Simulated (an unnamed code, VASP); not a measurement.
Sc in VASP and in the unnamed code

```
Sc
1.0
     3.24674    0.00000    0.00000
    -1.62337    2.81176    0.00000
     0.00000    0.00000    5.26050
Sc
2
Direct
  0.33333 0.66667 0.25000
  0.66667 0.33333 0.75000
```

Change from the starting cell: volume scaled by 0.96, crystal datasets.

Alike in both runs: task electric field gradients; functional PBEsol; k mesh 14 × 14 × 8; occupations fermi-dirac, width 0.08 eV; collinear spin.

```csv
,VASP,unnamed code
version,VASP 6.6.1,unnamed code
potentials or method,"VASP PAW PBE potentials, release 64 (Sc_sv), cutoff 400 eV","all-electron PAW with datasets made for the crystal, scalar-relativistic"
```

|  | VASP | unnamed code | unnamed code less VASP |
| --- | --- | --- | --- |
| pressure (GPa) | -0.7 | -0.6 | +0.04 |
| traceless stress, the component that is largest in VASP (GPa) | -1.97 | -1.97 | -0.001 |
| net moment per atom (μB) | 0.00 | 0.00 | 0.000 |
| size of Vzz on the site where it differs most (V/Å²) | 7.0 | 6.7 | -0.34 |

VASP's potentials were made for PBE, not for PBEsol. The unnamed code ran all-electron here, and VASP with PAW potentials. The unnamed code's warnings: seeded moment not kept.
